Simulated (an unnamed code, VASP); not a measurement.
**Two plane-wave programs on TiW3**

File INCAR:

```
ALGO = Fast
EDIFF = 1E-6
EDIFFG = -0.01
ENCUT = 600
GGA = PE
IBRION = 2
ISIF = 3
ISMEAR = 0
LASPH = T
LCHARG = F
LREAL = F
LWAVE = F
NELM = 80
NSW = 100
PREC = Accurate
SIGMA = 0.1
```

Contents of KPOINTS:

```
k-points
0
Gamma
  12 12 12
```

POSCAR

```
TiW3
1.0
    4.0463432800      0.0000000000      0.0000000000
    0.0000000000      4.0463432800      0.0000000000
    0.0000000000      0.0000000000      4.0463432800
Ti W
1 3
Direct
    0.0000000000      0.0000000000      0.0000000000
    0.5000000000      0.0000000000      0.5000000000
    0.5000000000      0.5000000000      0.0000000000
    0.0000000000      0.5000000000      0.5000000000
```

Input for the unnamed code:

```yaml
crystal:
  lattice:
    - [4.04634328, 0.0, 0.0]
    - [0.0, 4.04634328, 0.0]
    - [0.0, 0.0, 4.04634328]
  atoms:
    - { symbol: Ti, position: [0.0, 0.0, 0.0] }
    - { symbol: W, position: [0.5, 0.0, 0.5] }
    - { symbol: W, position: [0.5, 0.5, 0.0] }
    - { symbol: W, position: [0.0, 0.5, 0.5] }
basis:
  ecutwfc: 420
kpoints:
  mp_grid: { grid: [12, 12, 12] }
hamiltonian:
  xc: pbe
scf:
  occupations: { method: gaussian, width: 0.1 }
output:
  forces: true
  stress: true
  eigenvalues: true
relax:
  adjacent_minimum: "off"
  f_tol: 0.01
  max_steps: 80
  cell: { stress_tol: 0.05 }
```

Alike in both runs: task relaxation of cell and atoms; functional PBE; k mesh 12 × 12 × 12; occupations gaussian, width 0.1 eV; no spin polarisation.

|  | VASP | unnamed code |
| --- | --- | --- |
| version | VASP 6.6.1 | unnamed code |
| potentials or method | VASP PAW PBE potentials, release 64 (Ti_sv, W_sv) | scalar-relativistic, plane waves, PAW |
| plane-wave cutoff (eV) | 600 | 420 |
| valence electrons in the cell | 54 | 54 |

|  | VASP | unnamed code | unnamed code less VASP |
| --- | --- | --- | --- |
| gap on the k mesh at the Fermi level, each at its own relaxed structure (eV) | none | none | - |
| relaxed volume (Å³/atom) | 16.52 | 16.50 | -0.013 |
| relaxed length of the cell vector where the two differ most in proportion (Å) | 4.042 | 4.041 | -0.0011 |

A gap of «none» marks a metal or a gap that the smearing closes.

Spin-orbit coupling is off throughout.

Time and hardware:

- unnamed code: 45 s of wall time on 1 thread of an Intel Xeon at 2.7 GHz, started by `dft run input.yaml --threads 1 --pin off --max-ram 2560MiB --backend cpu --events-out ev --progress --plain --runs-dir out`.

Each run was timed once on a shared host, so it is rough. The unnamed code's time covers its whole relaxation, of 4 steps. The unnamed code was a development build. These times show the scale of the cost.
